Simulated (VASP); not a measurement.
# Mn (P6_3/mmc) in VASP: a series of runs

Mn is run at these levels: PBE, PBEsol; tasks: vibrations by perturbation theory.

Everything below comes from runs of VASP 6.6.1. Logs are shortened: lines on timing, memory, paths and dates and some standing lists are left out, and cuts for length are marked.

### Step 1. The cell of the first run

It takes space group P6_3/mmc (No. 194, hexagonal). Conventional cell: a = 2.484 Å, b = 2.484 Å, c = 4.026 Å, α = 90.00°, β = 90.00°, γ = 120.00°. Mn (site symmetry -6m2) has 12 Mn at 2.47 to 2.48 Å within 3.3 Å.

This isn't the form of Mn at room conditions, which is a 58-atom cubic cell.

### Step 2. Vibrations by perturbation theory, PBE, collinear spin, ferromagnetic start

File INCAR:

```
  PREC = Accurate
  ENCUT = 500
  EDIFF = 1E-8
  ISMEAR = -1
  SIGMA = 0.05
  LREAL = F
  LASPH = T
  NELM = 200
  ALGO = Normal
  ISIF = 2
  LWAVE = F
  LCHARG = F
  ISPIN = 2
  MAGMOM = 4 4
  LORBIT = 11
  LMAXMIX = 4
  GGA = PE
  IBRION = 8
  NSW = 1
  GGA_COMPAT = F
```

File KPOINTS:

```
regular mesh
0
Gamma
  10 10 6
```

File POSCAR:

```
Mn
1.0
    2.4836457705      0.0000000000      0.0000000000
   -1.2418228853      2.1509003313      0.0000000000
    0.0000000000      0.0000000000      4.0261950000
Mn
2
Direct
    0.3333333333      0.6666666667      0.2500000000
    0.6666666667      0.3333333333      0.7500000000
```

Potentials or basis: VASP PAW PBE potentials, release 64 (Mn_pv).

Started as:

```sh
cat potpaw_PBE.64/Mn_pv/POTCAR > POTCAR
mpirun -np 1 vasp_std > vasp.out
```

OUTCAR:

```text
PREC = Accurate
   ENCUT = 500
   EDIFF = 1E-8
   ISMEAR = -1
   LREAL = F
   LASPH = T
   NELM = 200
   ISIF = 2
   ISPIN = 2
   LORBIT = 11
   GGA = PE
   IBRION = 8
   NSW = 1

 ion  position               nearest neighbor table
   1  0.333  0.667  0.250-   2 2.47   2 2.47   2 2.47   2 2.47   2 2.47   2 2.47
   2  0.667  0.333  0.750-   1 2.47   1 2.47   1 2.47   1 2.47   1 2.47   1 2.47

  LATTYP: Found a hexagonal cell.
 ALAT       =     2.4836457705
 C/A-ratio  =     1.6210826229

  Lattice vectors:

 A1 = (   2.4836457705,   0.0000000000,   0.0000000000)
 A2 = (  -1.2418228853,   2.1509003313,   0.0000000000)
 A3 = (   0.0000000000,   0.0000000000,   4.0261950000)

Analysis of symmetry for initial positions (statically):
=====================================================================
 Subroutine PRICEL returns:
 Original cell was already a primitive cell.

 Routine SETGRP: Setting up the symmetry group for a
 hexagonal supercell.

 Subroutine GETGRP returns: Found 24 space group operations
 (whereof 12 operations were pure point group operations)
 out of a pool of 24 trial point group operations.

The static configuration has the point symmetry D_3d.
 The point group associated with its full space group is D_6h.

Analysis of symmetry for dynamics (positions and initial velocities):
=====================================================================
 Subroutine PRICEL returns:
 Original cell was already a primitive cell.

 Routine SETGRP: Setting up the symmetry group for a
 hexagonal supercell.

 Subroutine GETGRP returns: Found 24 space group operations
 (whereof 12 operations were pure point group operations)
 out of a pool of 24 trial point group operations.

The dynamic configuration has the point symmetry D_3d.
 The point group associated with its full space group is D_6h.

[... 1352 lines left out ...]
     -0.00000      1.43393      1.00655         0.000000      0.000000      0.000000
      1.24182      0.71697      3.01965        -0.000000      0.000000      0.000000
 -----------------------------------------------------------------------------------
    total drift:                               -0.000000      0.000000     -0.000000

  FREE ENERGIE OF THE ION-ELECTRON SYSTEM (eV)
  ---------------------------------------------------
  free  energy   TOTEN  =       -17.8987885232 eV

  energy  without entropy=      -17.8754351874  energy(sigma->0) =      -17.88711186

[... ionic steps 2 to 3 ...]

--------------------------------------- Ionic step        4  -------------------------------------------

------------------------ aborting loop because EDIFF is reached ----------------------------------------

[... ionic steps 5 to 5 ...]

--------------------------------------- Ionic step        6  -------------------------------------------

 Free energy of the ion-electron system (eV)
  ---------------------------------------------------
  ---------------------------------------------------
  free energy    TOTEN  =        -0.74812465 eV

  energy without entropy =       -0.74812465

------------------------ aborting loop because EDIFF is reached ----------------------------------------

 INTERNAL STRAIN TENSOR  FOR ION    1  DIRECTION 3   (eV/Angst):
 -----------------------------------------------------------------------------
    -0.03947  0.00000  0.00000
     0.00000 -0.03947 -0.00000
     0.00000 -0.00000  0.08215

 INTERNAL STRAIN TENSOR FOR ION    2 for displacements in x,y,z  (eV/Angst):
          X           Y           Z          XY          YZ          ZX
  --------------------------------------------------------------------------------
  x    -0.00000     0.00000     0.00000     2.96761     0.00000     0.00000
  y     2.96761    -2.96761     0.00000     0.00000     0.00000     0.00000
  z     0.00000     0.00000    -0.00000     0.00000     0.00000     0.00000

 SECOND DERIVATIVES (NOT SYMMETRIZED)
 ------------------------------------
               1X          1Y          1Z          2X          2Y          2Z
  1X    -2.333379    0.000000    0.000000    2.333379   -0.000000    0.000000
  1Y     0.000000   -2.333379    0.000000   -0.000000    2.333379    0.000000
  1Z     0.000000   -0.000000   -0.607969    0.000000    0.000000    0.607969
  2X     2.333379   -0.000000    0.000000   -2.333379    0.000000    0.000000
  2Y    -0.000000    2.333379    0.000000    0.000000   -2.333379    0.000000
  2Z     0.000000    0.000000    0.607969    0.000000   -0.000000   -0.607969

 Eigenvectors and eigenvalues of the dynamical matrix
 ----------------------------------------------------

   1 f  =    4.556401 THz    28.628715 2PiTHz  151.985192 cm-1    18.843754 meV
             X         Y         Z           dx          dy          dz
     -0.000000  1.433934  1.006549    -0.286879    0.646298   -0.000000
      1.241823  0.716967  3.019646     0.286879   -0.646298    0.000000
[... 16 lines left out ...]
   5 f  =    0.000000 THz     0.000000 2PiTHz    0.000001 cm-1     0.000000 meV
             X         Y         Z           dx          dy          dz
     -0.000000  1.433934  1.006549    -0.707107    0.000002    0.000001
      1.241823  0.716967  3.019646    -0.707107    0.000002    0.000001

   6 f/i=    0.000000 THz     0.000000 2PiTHz    0.000002 cm-1     0.000000 meV
             X         Y         Z           dx          dy          dz
     -0.000000  1.433934  1.006549    -0.000002   -0.685994   -0.171498
      1.241823  0.716967  3.019646    -0.000002   -0.685994   -0.171498

--------------------------------------------------------------------------------------------------------

 ELASTIC MODULI CONTR FROM IONIC RELAXATION (kBar)
 Direction    XX          YY          ZZ          XY          YZ          ZX
 --------------------------------------------------------------------------------
 XX        -281.1481    281.1481     -0.0000      0.0000     -0.0000      0.0000
 YY         281.1481   -281.1481      0.0000      0.0000     -0.0000      0.0000
 ZZ          -0.0000      0.0000     -0.0000     -0.0000      0.0000      0.0000
 XY           0.0000      0.0000     -0.0000   -281.1481     -0.0000      0.0000
 YZ          -0.0000     -0.0000      0.0000     -0.0000     -0.0000      0.0000
 ZX           0.0000      0.0000      0.0000      0.0000      0.0000      0.0000
 --------------------------------------------------------------------------------

 total charge

# of ion       s       p       d       tot
------------------------------------------
    1        0.426   6.400   5.157  11.984
    2        0.426   6.400   5.157  11.984
--------------------------------------------------
tot          0.853  12.800  10.315  23.967

 magnetization (x)

# of ion       s       p       d       tot
------------------------------------------
    1        0.000   0.000   0.000   0.000
    2        0.000   0.000   0.000   0.000
--------------------------------------------------
tot          0.000   0.000   0.000   0.000
```

OSZICAR:

```text
N       E                     dE             d eps       ncg     rms          rms(c)
DAV:   1     0.250317164503E+03    0.25032E+03   -0.15358E+04  4768   0.174E+03
DAV:   2    -0.811066939346E+01   -0.25843E+03   -0.24907E+03  4739   0.440E+02
DAV:   3    -0.175261210396E+02   -0.94155E+01   -0.93360E+01  5049   0.977E+01
[... 59 lines left out ...]
RMM:  16    -0.748124648529E+00   -0.13404E-07   -0.30852E-07 10880   0.454E-05    0.966E-07
RMM:  17    -0.748124639475E+00    0.90540E-08   -0.23875E-07  9771   0.353E-05    0.653E-07
RMM:  18    -0.748124637097E+00    0.23785E-08   -0.19158E-07  5933   0.282E-05    0.512E-07
RMM:  19    -0.748124641442E+00   -0.43458E-08   -0.16373E-07  9259   0.235E-05    0.280E-07
RMM:  20    -0.748124641028E+00    0.41444E-09   -0.10397E-07  4994   0.191E-05    0.266E-07
RMM:  21    -0.748124645032E+00   -0.40042E-08   -0.88649E-08  8947   0.164E-05    0.234E-07
 Linear response finished
```

Wall time 12 min (1 thread of AMD EPYC 9755, shared host); peak memory 0.36 GiB.

What came out:

* Net moment: 0.00 μB per cell
* Valence electrons inside the program's atomic spheres: Mn 11.98
* Highest phonon frequency at Γ: 152 cm⁻¹

Phonon frequencies in cm⁻¹ (negative: imaginary):
```tsv
q point	frequencies
(0.000, 0.000, 0.000)	0 0 0 78 152 152
```

Caveat: the cell stands under pressure or tension, which shifts response properties; the moments typed at the start vanished in this run.

### Step 3. Vibrations by perturbation theory, PBEsol, collinear spin, ferromagnetic start

File INCAR:

```
PREC = Accurate
ENCUT = 500
EDIFF = 1E-8
ISMEAR = -1
SIGMA = 0.05
LREAL = False
LASPH = True
NELM = 200
ALGO = Normal
ISIF = 2
LWAVE = False
LCHARG = False
ISPIN = 2
MAGMOM = 4 4
LORBIT = 11
LMAXMIX = 4
GGA = PS
IBRION = 8
NSW = 1
GGA_COMPAT = False
```

KPOINTS is that of step 2.

POSCAR is that of step 2.

Potentials or basis: VASP PAW PBE potentials, release 64 (Mn_pv).

Started as:

```sh
cat potpaw_PBE.64/Mn_pv/POTCAR > POTCAR
mpirun -np 1 vasp_std > vasp.out
```

OUTCAR:

```text
PREC = Accurate
   ENCUT = 500
   EDIFF = 1E-8
   ISMEAR = -1
   LREAL = False
   LASPH = True
   NELM = 200
   ISIF = 2
   ISPIN = 2
   LORBIT = 11
   GGA = PS
   IBRION = 8
   NSW = 1

 ion  position               nearest neighbor table
   1  0.333  0.667  0.250-   2 2.47   2 2.47   2 2.47   2 2.47   2 2.47   2 2.47
   2  0.667  0.333  0.750-   1 2.47   1 2.47   1 2.47   1 2.47   1 2.47   1 2.47

  LATTYP: Found a hexagonal cell.
 ALAT       =     2.4836457705
 C/A-ratio  =     1.6210826229

  Lattice vectors:

 A1 = (   2.4836457705,   0.0000000000,   0.0000000000)
 A2 = (  -1.2418228853,   2.1509003313,   0.0000000000)
 A3 = (   0.0000000000,   0.0000000000,   4.0261950000)

Analysis of symmetry for initial positions (statically):
=====================================================================
 Subroutine PRICEL returns:
 Original cell was already a primitive cell.

 Routine SETGRP: Setting up the symmetry group for a
 hexagonal supercell.

 Subroutine GETGRP returns: Found 24 space group operations
 (whereof 12 operations were pure point group operations)
 out of a pool of 24 trial point group operations.

The static configuration has the point symmetry D_3d.
 The point group associated with its full space group is D_6h.

Analysis of symmetry for dynamics (positions and initial velocities):
=====================================================================
 Subroutine PRICEL returns:
 Original cell was already a primitive cell.

 Routine SETGRP: Setting up the symmetry group for a
 hexagonal supercell.

 Subroutine GETGRP returns: Found 24 space group operations
 (whereof 12 operations were pure point group operations)
 out of a pool of 24 trial point group operations.

The dynamic configuration has the point symmetry D_3d.
 The point group associated with its full space group is D_6h.

Analysis of structural, dynamic, and magnetic symmetry:
=====================================================================
 Subroutine PRICEL returns:
 Original cell was already a primitive cell.

 Routine SETGRP: Setting up the symmetry group for a
 hexagonal supercell.

 Subroutine GETGRP returns: Found 24 space group operations
 (whereof 12 operations were pure point group operations)
 out of a pool of 24 trial point group operations.

The overall configuration has the point symmetry D_3d.
 The point group associated with its full space group is D_6h.

 Subroutine INISYM returns: Found 24 space group operations
 (whereof 12 operations are pure point group operations),
[... 742 lines left out ...]
      5     -37.1612      1.00000
      6     -37.1596      1.00000
[... 568 lines left out ...]
 [... further k-points ...]
[... 5 lines left out ...]
  --------------------------------------------------------------------------------------
  -------------------------------------------------------------------------------------
  Total       -1.5574682     -1.5574682     -1.6345402      0.0000000     -0.0000000     -0.0000000
  in kB     -116.0179087   -116.0179087   -121.7591064      0.0000000     -0.0000000     -0.0000000
  external PRESSURE =    -117.9316413 kB  Pullay stress =       0.0000000 kB

 VOLUME and BASIS-vectors are now :
 -----------------------------------------------------------------------------
  energy-cutoff  :      500.00
  volume of cell :       21.51
      direct lattice vectors                 reciprocal lattice vectors
     2.483645770  0.000000000  0.000000000     0.402633907  0.232460795  0.000000000
    -1.241822885  2.150900331  0.000000000     0.000000000  0.464921589  0.000000000
     0.000000000  0.000000000  4.026195000     0.000000000  0.000000000  0.248373464

 POSITION                                       TOTAL-FORCE (eV/Angst)
 -----------------------------------------------------------------------------------
     -0.00000      1.43393      1.00655         0.000000      0.000000      0.000000
      1.24182      0.71697      3.01965        -0.000000     -0.000000      0.000000
 -----------------------------------------------------------------------------------
    total drift:                               -0.000000      0.000000     -0.000000

  FREE ENERGIE OF THE ION-ELECTRON SYSTEM (eV)
  ---------------------------------------------------
  free  energy   TOTEN  =       -19.3931015912 eV

  energy  without entropy=      -19.3698877457  energy(sigma->0) =      -19.38149467

[... ionic steps 2 to 3 ...]

--------------------------------------- Ionic step        4  -------------------------------------------

------------------------ aborting loop because EDIFF is reached ----------------------------------------

[... ionic steps 5 to 5 ...]

--------------------------------------- Ionic step        6  -------------------------------------------

 Free energy of the ion-electron system (eV)
  ---------------------------------------------------
  ---------------------------------------------------
  free energy    TOTEN  =        -0.74777456 eV

  energy without entropy =       -0.74777456

------------------------ aborting loop because EDIFF is reached ----------------------------------------

 INTERNAL STRAIN TENSOR  FOR ION    1  DIRECTION 3   (eV/Angst):
 -----------------------------------------------------------------------------
    -0.03966  0.00000 -0.00000
     0.00000 -0.03966  0.00000
     0.00000  0.00000  0.08255

 INTERNAL STRAIN TENSOR FOR ION    2 for displacements in x,y,z  (eV/Angst):
          X           Y           Z          XY          YZ          ZX
  --------------------------------------------------------------------------------
  x    -0.00000     0.00000     0.00000     2.73165     0.00000     0.00000
  y     2.73165    -2.73165    -0.00000     0.00000     0.00000     0.00000
  z     0.00000    -0.00000    -0.00000     0.00000     0.00000     0.00000

 SECOND DERIVATIVES (NOT SYMMETRIZED)
 ------------------------------------
               1X          1Y          1Z          2X          2Y          2Z
  1X    -2.341035    0.000000    0.000000    2.341035   -0.000000    0.000000
  1Y     0.000000   -2.341035    0.000000   -0.000000    2.341035    0.000000
  1Z    -0.000000   -0.000000   -0.022630    0.000000    0.000000    0.022630
  2X     2.341035   -0.000000    0.000000   -2.341035    0.000000    0.000000
  2Y    -0.000000    2.341035    0.000000    0.000000   -2.341035    0.000000
  2Z     0.000000    0.000000    0.022630   -0.000000   -0.000000   -0.022630

 Eigenvectors and eigenvalues of the dynamical matrix
 ----------------------------------------------------

   1 f  =    4.563870 THz    28.675638 2PiTHz  152.234301 cm-1    18.874639 meV
             X         Y         Z           dx          dy          dz
     -0.000000  1.433934  1.006549     0.286879   -0.646298    0.000000
      1.241823  0.716967  3.019646    -0.286879    0.646298    0.000000
[... 16 lines left out ...]
   5 f  =    0.000000 THz     0.000000 2PiTHz    0.000001 cm-1     0.000000 meV
             X         Y         Z           dx          dy          dz
     -0.000000  1.433934  1.006549    -0.568409    0.372754   -0.194847
      1.241823  0.716967  3.019646    -0.568409    0.372754   -0.194847

   6 f/i=    0.000000 THz     0.000000 2PiTHz    0.000002 cm-1     0.000000 meV
             X         Y         Z           dx          dy          dz
     -0.000000  1.433934  1.006549     0.401341    0.578671   -0.063759
      1.241823  0.716967  3.019646     0.401341    0.578671   -0.063759

--------------------------------------------------------------------------------------------------------

 ELASTIC MODULI CONTR FROM IONIC RELAXATION (kBar)
 Direction    XX          YY          ZZ          XY          YZ          ZX
 --------------------------------------------------------------------------------
 XX        -237.4368    237.4368      0.0000      0.0000      0.0000     -0.0000
 YY         237.4368   -237.4368     -0.0000      0.0000      0.0000      0.0000
 ZZ           0.0000     -0.0000     -0.0000     -0.0000      0.0000      0.0000
 XY           0.0000      0.0000     -0.0000   -237.4368      0.0000      0.0000
 YZ           0.0000      0.0000      0.0000      0.0000      0.0000      0.0000
 ZX          -0.0000      0.0000      0.0000      0.0000      0.0000     -0.0000
 --------------------------------------------------------------------------------

 total charge

# of ion       s       p       d       tot
------------------------------------------
    1        0.429   6.404   5.156  11.989
    2        0.429   6.404   5.156  11.989
--------------------------------------------------
tot          0.858  12.808  10.312  23.979

 magnetization (x)

# of ion       s       p       d       tot
------------------------------------------
    1       -0.000   0.000   0.000   0.000
    2       -0.000   0.000   0.000   0.000
--------------------------------------------------
tot         -0.000   0.000   0.000   0.000
```

stdout:

```text
POSCAR found type information on POSCAR Mn
 POSCAR found :  1 types and       2 ions
 scaLAPACK will be used
 -----------------------------------------------------------------------------
|                                                                             |
|                                                                             |
|     You enforced a specific xc type in the INCAR file but a different       |
|     I HOPE YOU KNOW WHAT YOU ARE DOING!                                     |
|                                                                             |
 -----------------------------------------------------------------------------

 LDA part: xc-table for (Slater+PW92), standard interpolation
 POSCAR, INCAR and KPOINTS ok, starting setup
 FFT: planning ... GRIDC
 FFT: planning ... GRID_SOFT
 FFT: planning ... GRID
 WAVECAR not read
 entering main loop
 Linear response reoptimize wavefunctions to high precision
 Linear response DOF=           2
 Linear response progress:
 first order change of Fermi-energy   0.19827E-04
 force on displaced ion       1 direction 1 :  -2.341   0.001   0.000
 Linear response progress:
 first order change of Fermi-energy   0.27870E-03
 force on displaced ion       1 direction 3 :  -0.000   0.000  -0.023
 Linear response finished
```

It took 12 min on 1 thread of Oxide Virtual Turin-like, shared host; peak memory 0.37 GiB.

Results:

```
Net moment                                            : 0.00 μB per cell
Valence electrons inside the program's atomic spheres : Mn 11.99
Highest phonon frequency at Γ                         : 152 cm⁻¹
```

Phonon frequencies in cm⁻¹ (negative: imaginary):
```csv
q point,frequencies
"(0.000, 0.000, 0.000)",0 0 0 15 152 152
```

Caveat: the cell stands under pressure or tension, which shifts response properties; the moments typed at the start vanished in this run; the PAW data sets were made with another functional, which shifts forces and pressure a little.
